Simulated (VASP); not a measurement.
# LuH2 (Fm-3m) in VASP: single point with r2SCAN

Aim: the single point of LuH2 with r2SCAN.

Everything below comes from runs of VASP 6.6.1. Logs are shortened: lines on timing, memory, paths and dates and some standing lists are left out, and cuts for length are marked.

### Step 1. The cell of the first run

The structure is cubic, space group Fm-3m (No. 225). Conventional cell: a = 5.072 Å, b = 5.072 Å, c = 5.072 Å, α = 90.00°, β = 90.00°, γ = 90.00°. Within 2.9 Å of Lu (site symmetry m-3m) lie 8 H at 2.20 Å. H (site symmetry -43m) has 4 Lu at 2.20 Å and 6 H at 2.54 Å within 2.9 Å.

### Step 2. Single point, r2SCAN

The input, POSCAR:

```
LuH2
1.0
    0.0000000000      2.5357632000      2.5357632000
    2.5357632000      0.0000000000      2.5357632000
    2.5357632000      2.5357632000      0.0000000000
Lu H
1 2
Direct
    0.0000000000      0.0000000000      0.0000000000
    0.2500000000      0.2500000000      0.2500000000
    0.7500000000      0.7500000000      0.7500000000
```

The input, INCAR.step1:

```
  PREC = Accurate
  ENCUT = 660
  ISMEAR = -1
  SIGMA = 0.1
  LREAL = False
  LASPH = True
  NELM = 120
  NBANDS = 20
  GGA = PE
  ALGO = Normal
  EDIFF = 1E-5
  LWAVE = True
  LCHARG = False
  GGA_COMPAT = False
```

The input, INCAR.step2:

```
  PREC = Accurate
  ENCUT = 660
  EDIFF = 1E-6
  ISMEAR = -1
  SIGMA = 0.1
  LREAL = False
  LASPH = True
  NELM = 120
  ALGO = Normal
  ISIF = 2
  LWAVE = False
  LCHARG = True
  METAGGA = R2SCAN
  LMIXTAU = True
  LELF = True
  LVHAR = True
  NBANDS = 20
  ISTART = 1
  GGA_COMPAT = False
```

The input, KPOINTS:

```
Automatic mesh
0
Gamma
  11 11 11
```

Potentials or basis: VASP PAW PBE potentials, release 64 (Lu, H).

Started as:

```bash
> cat potpaw_PBE.64/Lu/POTCAR potpaw_PBE.64/H/POTCAR > POTCAR
> cp INCAR.step1 INCAR
> mpirun -np 1 vasp_std > vasp.out
> cp INCAR.step2 INCAR
> mpirun -np 1 vasp_std > vasp.out
```

OUTCAR:

```text
PREC = Accurate
   ENCUT = 660
   EDIFF = 1E-6
   ISMEAR = -1
   LREAL = False
   LASPH = True
   NELM = 120
   ISIF = 2
   METAGGA = R2SCAN
   ISTART = 1

 ion  position               nearest neighbor table
   1  0.000  0.000  0.000-   3 2.20   3 2.20   3 2.20   2 2.20   3 2.20   2 2.20   2 2.20   2 2.20

   2  0.250  0.250  0.250-   1 2.20   1 2.20   1 2.20   1 2.20
   3  0.750  0.750  0.750-   1 2.20   1 2.20   1 2.20   1 2.20

  LATTYP: Found a face centered cubic cell.
 ALAT       =     5.0715264000

  Lattice vectors:

 A1 = (   0.0000000000,   2.5357632000,   2.5357632000)
 A2 = (   2.5357632000,   0.0000000000,   2.5357632000)
 A3 = (   2.5357632000,   2.5357632000,   0.0000000000)

Analysis of symmetry for initial positions (statically):
=====================================================================
 Subroutine PRICEL returns:
 Original cell was already a primitive cell.

 Routine SETGRP: Setting up the symmetry group for a
 face centered cubic supercell.

 Subroutine GETGRP returns: Found 48 space group operations
 (whereof 48 operations were pure point group operations)
 out of a pool of 48 trial point group operations.

The static configuration has the point symmetry O_h .

Analysis of symmetry for dynamics (positions and initial velocities):
=====================================================================
 Subroutine PRICEL returns:
 Original cell was already a primitive cell.

 Routine SETGRP: Setting up the symmetry group for a
 face centered cubic supercell.

 Subroutine GETGRP returns: Found 48 space group operations
 (whereof 48 operations were pure point group operations)
 out of a pool of 48 trial point group operations.

The dynamic configuration has the point symmetry O_h .

 Subroutine INISYM returns: Found 48 space group operations
 (whereof 48 operations are pure point group operations),
 and found     1 'primitive' translations

----------------------------------------------------------------------------------------

                                     Primitive cell

  volume of cell :      32.6104

  direct lattice vectors                    reciprocal lattice vectors
     0.000000000  2.535763200  2.535763200    -0.197179295  0.197179295  0.197179295
     2.535763200  0.000000000  2.535763200     0.197179295 -0.197179295  0.197179295
     2.535763200  2.535763200  0.000000000     0.197179295  0.197179295 -0.197179295

  length of vectors
     3.586110708  3.586110708  3.586110708     0.341524557  0.341524557  0.341524557

  position of ions in fractional coordinates (direct lattice)
     0.000000000  0.000000000  0.000000000
     0.250000000  0.250000000  0.250000000
     0.750000000  0.750000000  0.750000000

  ion indices of the primitive-cell ions
   primitive index   ion index
                 1           1
                 2           2
                 3           3

----------------------------------------------------------------------------------------

 KPOINTS: Automatic mesh

Automatic generation of k-mesh.
 Grid dimensions read from file:
 generate k-points for:   11   11   11

 Generating k-lattice:

  Cartesian coordinates                     Fractional coordinates (reciprocal lattice)
    -0.017925390  0.017925390  0.017925390     0.090909091  0.000000000  0.000000000
     0.017925390 -0.017925390  0.017925390     0.000000000  0.090909091  0.000000000
     0.017925390  0.017925390 -0.017925390     0.000000000  0.000000000  0.090909091

  Length of vectors
     0.031047687  0.031047687  0.031047687

  Shift w.r.t. Gamma in fractional coordinates (k-lattice)
     0.000000000  0.000000000  0.000000000

 Subroutine IBZKPT returns following result:
 ===========================================

 Found     56 irreducible k-points:

 Following reciprocal coordinates:
            Coordinates               Weight
  0.000000  0.000000  0.000000      1.000000
  0.090909  0.000000  0.000000      8.000000
  0.181818  0.000000  0.000000      8.000000
  0.272727  0.000000  0.000000      8.000000
  0.363636  0.000000  0.000000      8.000000
  0.454545  0.000000  0.000000      8.000000
[... 16 lines left out ...]
 -0.272727  0.181818  0.000000     24.000000
 -0.181818  0.181818  0.000000     12.000000
 [... further k-points ...]
   k-points           NKPTS =     56   k-points in BZ     NKDIM =     56   number of bands    NBANDS=     20
   number of dos      NEDOS =    301   number of ions     NIONS =      3
   total plane-waves  NPLWV =  27000
   dimension x,y,z NGX =    30 NGY =   30 NGZ =   30
   dimension x,y,z NGXF=    60 NGYF=   60 NGZF=   60
   ions per type =               1   2
   NGX,Y,Z   is equivalent  to a cutoff of  13.91, 13.91, 13.91 a.u.
   NGXF,Y,Z  is equivalent  to a cutoff of  27.81, 27.81, 27.81 a.u.
 SYSTEM =  unknown system
   PREC   = accura    normal or accurate (medium, high low for compatibility)
   ISTART =      1    job   : 0-new  1-cont  2-samecut
   ICHARG =      0    charge: 1-file 2-atom 10-const
   ISPIN  =      1    spin polarized calculation?
   LNONCOLLINEAR =      F non collinear calculations
   LSORBIT =      F    spin-orbit coupling
   LASPH  =      T    aspherical Exc in radial PAW
   ENCUT  =  660.0 eV  48.51 Ry    6.96 a.u.   7.51  7.51  7.51*2*pi/ulx,y,z
   NELM   =    120;   NELMIN=  2; NELMDL=  0     # of ELM steps
   EDIFF  = 0.1E-05   stopping-criterion for ELM
   LREAL  =      F    real-space projection
   EDIFFG = 0.1E-04   stopping-criterion for IOM
   NSW    =      0    number of steps for IOM
   IBRION =     -1    ionic relax: 0-MD 1-quasi-New 2-CG
   NFREE  =      0    steps in history (QN), initial steepest desc. (CG)
   ISIF   =      2    stress and relaxation
   ISYM   =      2    0-nonsym 1-usesym 2-fastsym
   POTIM  = 0.5000    time-step for ionic-motion
   TEBEG  =    0.0;   TEEND  =   0.0 temperature during run
   PSTRESS=    0.0 pullay stress
   NELECT =      27.0000    total number of electrons
   NUPDOWN=      -1.0000    fix difference up-down
   EMIN   =  10.00;   EMAX   =-10.00  energy-range for DOS
   EFERMI =   0.00;   METHOD = LEGACY
   ISMEAR =    -1;   SIGMA  =   0.10  broadening in eV -4-tet -1-fermi 0-gaus
   EFERMI_NEDOS =   21; number of points for ismear=-14 and -15
   IALGO  =     38    algorithm
   IMIX   =      4    mixing-type and parameters
     AMIX     =   0.40;   BMIX     =  1.00
     AMIX_MAG =   1.60;   BMIX_MAG =  1.00
  volume/ion in A,a.u.               =      10.87        73.36
  Fermi-wavevector in a.u.,A,eV,Ry     =   1.537248  2.904978 32.152373  2.363133
  Thomas-Fermi vector in A             =   2.643784
   LORBIT       =      0    0 simple, 1 ext, 2 COOP (PROOUT), +10 PAW based schemes
   METAGGA = R2SCAN    functional components
   LHFCALC =     F    Hartree Fock is set to
   AEXX    =    0.0000 exact exchange contribution
   IVDW    =     0    specifies the selected vdW correction
   LEPSILON=     F    determine dielectric tensor
   LRPA    =     F    only Hartree local field effects (RPA)
 non-spin polarized calculation
  energy-cutoff  :      660.00
  volume of cell :       32.61
 maximum number of plane-waves:      1275
 NGX is ok and might be reduce to    30

 number of electron      26.9999994 magnetization

 Free energy of the ion-electron system (eV)
  ---------------------------------------------------
  ext. energy  EPLUGINS =         0.00000000
  ---------------------------------------------------
  free energy    TOTEN  =       -47.25240426 eV

  energy without entropy =      -47.23288147  energy(sigma->0) =      -47.24264286

 E-fermi :   2.7067     XC(G=0): -11.7344

 val. band max:        2.6861792192   @ k =   0.4545   0.2727   0.0909
 cond. band min:       2.7714768620   @ k =  -0.4545   0.1818   0.0000
 fundamental gap:      0.0852976428
 Fermi energy:         2.7066571753

 k-point     1 :       0.0000    0.0000    0.0000
  band No.  band energies     occupation
      1     -55.4311      2.00000
      2     -25.2925      2.00000
      3     -25.2925      2.00000
      4     -25.2925      2.00000
      5      -7.0577      2.00000
      6      -2.9828      2.00000
[... 12 lines left out ...]
     19      12.7672      0.00000
     20      15.4270      0.00000

 k-point     2 :       0.0909    0.0000    0.0000
  band No.  band energies     occupation
      1     -55.4295      2.00000
      2     -25.3258      2.00000
      3     -25.2965      2.00000
      4     -25.2965      2.00000
      5      -6.8676      2.00000
      6      -2.9835      2.00000
[... 12 lines left out ...]
     19      11.9492      0.00000
     20      15.8835      0.00000

 k-point     3 :       0.1818    0.0000    0.0000
  band No.  band energies     occupation
      1     -55.4252      2.00000
      2     -25.4141      2.00000
      3     -25.3073      2.00000
      4     -25.3073      2.00000
      5      -6.3354      2.00000
      6      -2.9853      2.00000
[... 12 lines left out ...]
     19      10.9423      0.00000
     20      15.4524      0.00000

 k-point     4 :       0.2727    0.0000    0.0000
  band No.  band energies     occupation
      1     -55.4196      2.00000
      2     -25.5268      2.00000
      3     -25.3214      2.00000
      4     -25.3214      2.00000
      5      -5.5825      2.00000
      6      -2.9873      2.00000
[... 12 lines left out ...]
     19      11.0076      0.00000
     20      13.0100      0.00000

 k-point     5 :       0.3636    0.0000    0.0000
  band No.  band energies     occupation
      1     -55.4144      2.00000
      2     -25.6278      2.00000
      3     -25.3343      2.00000
      4     -25.3343      2.00000
      5      -4.8328      2.00000
      6      -2.9889      2.00000
[... 12 lines left out ...]
     19      10.8228      0.00000
     20      12.4720      0.00000
[... 353 lines left out ...]
      6      -2.9850      2.00000
[... 12 lines left out ...]
     19      10.2276      0.00000
     20      12.5221      0.00000

 k-point    22 :      -0.3636    0.1818    0.0000
  band No.  band energies     occupation
      1     -55.4095      2.00000
      2     -25.6346      2.00000
      3     -25.4320      2.00000
      4     -25.3514      2.00000
      5      -3.9587      2.00000
      6      -2.9844      2.00000
[... 12 lines left out ...]
     19      10.4463      0.00000
     20      12.0915      0.00000

 k-point    23 :      -0.2727    0.1818    0.0000
  band No.  band energies     occupation
      1     -55.4129      2.00000
      2     -25.5819      2.00000
      3     -25.4183      2.00000
      4     -25.3344      2.00000
      5      -4.5331      2.00000
      6      -2.9864      2.00000
[... 12 lines left out ...]
     19      10.4961      0.00000
     20      11.7849      0.00000

 k-point    24 :      -0.1818    0.1818    0.0000
  band No.  band energies     occupation
      1     -55.4177      2.00000
      2     -25.5170      2.00000
      3     -25.3821      2.00000
      4     -25.3182      2.00000
      5      -5.2883      2.00000
      6      -2.9873      2.00000
[... 12 lines left out ...]
     19      10.8479      0.00000
     20      12.4897      0.00000

 [... further k-points ...]

------------------------ aborting loop because EDIFF is reached ----------------------------------------

  FORCE on cell =-STRESS in cart. coord.  units (eV):
  Direction    XX          YY          ZZ          XY          YZ          ZX
  --------------------------------------------------------------------------------------
  -------------------------------------------------------------------------------------
  Total       -0.7313271     -0.7313271     -0.7313271     -0.0000000     -0.0000000      0.0000000
  in kB      -35.9307388    -35.9307388    -35.9307388     -0.0000000     -0.0000000      0.0000000
  external PRESSURE =     -35.9307388 kB  Pullay stress =       0.0000000 kB

 VOLUME and BASIS-vectors are now :
 -----------------------------------------------------------------------------
  energy-cutoff  :      660.00
  volume of cell :       32.61
      direct lattice vectors                 reciprocal lattice vectors
     0.000000000  2.535763200  2.535763200    -0.197179295  0.197179295  0.197179295
     2.535763200  0.000000000  2.535763200     0.197179295 -0.197179295  0.197179295
     2.535763200  2.535763200  0.000000000     0.197179295  0.197179295 -0.197179295

 POSITION                                       TOTAL-FORCE (eV/Angst)
 -----------------------------------------------------------------------------------
      0.00000      0.00000      0.00000        -0.000000     -0.000000     -0.000000
      1.26788      1.26788      1.26788         0.000000      0.000000      0.000000
      3.80364      3.80364      3.80364        -0.000000     -0.000000     -0.000000
 -----------------------------------------------------------------------------------
    total drift:                                0.000000     -0.000000      0.000000

  FREE ENERGIE OF THE ION-ELECTRON SYSTEM (eV)
  ---------------------------------------------------
  free  energy   TOTEN  =       -47.2524042555 eV

  energy  without entropy=      -47.2328814743  energy(sigma->0) =      -47.24264286
```

Run time: 6.2 min. Hardware: 1 thread of Intel Xeon (Emerald Rapids), shared host; peak memory 0.22 GiB.

Results:

| Property | Result |
| --- | --- |
| Free energy | -47.2524 eV |
| Pressure | -3.6 GPa |
| Band gap on the k mesh | zero (an odd number of electrons rules out a gap without spin polarisation) |

Levels at points of the mesh, in eV from the Fermi level:
```tsv
k point	band 11	band 12	band 13	band 14	band 15	band 16
(0.00, 0.00, 0.00)	-5.31	-5.31	-1.06	1.51	1.51	1.51
```

Caveat: the cell stands under tension; the PAW data sets were made with another functional, which shifts forces and pressure a little; spin-orbit coupling is left out, which moves the levels of the heavy elements; an odd number of electrons without spin polarisation forces a metal; a magnetic or distorted state may lie lower.

The gap in the log of VASP goes by the Fermi energy; the results here count the filled bands.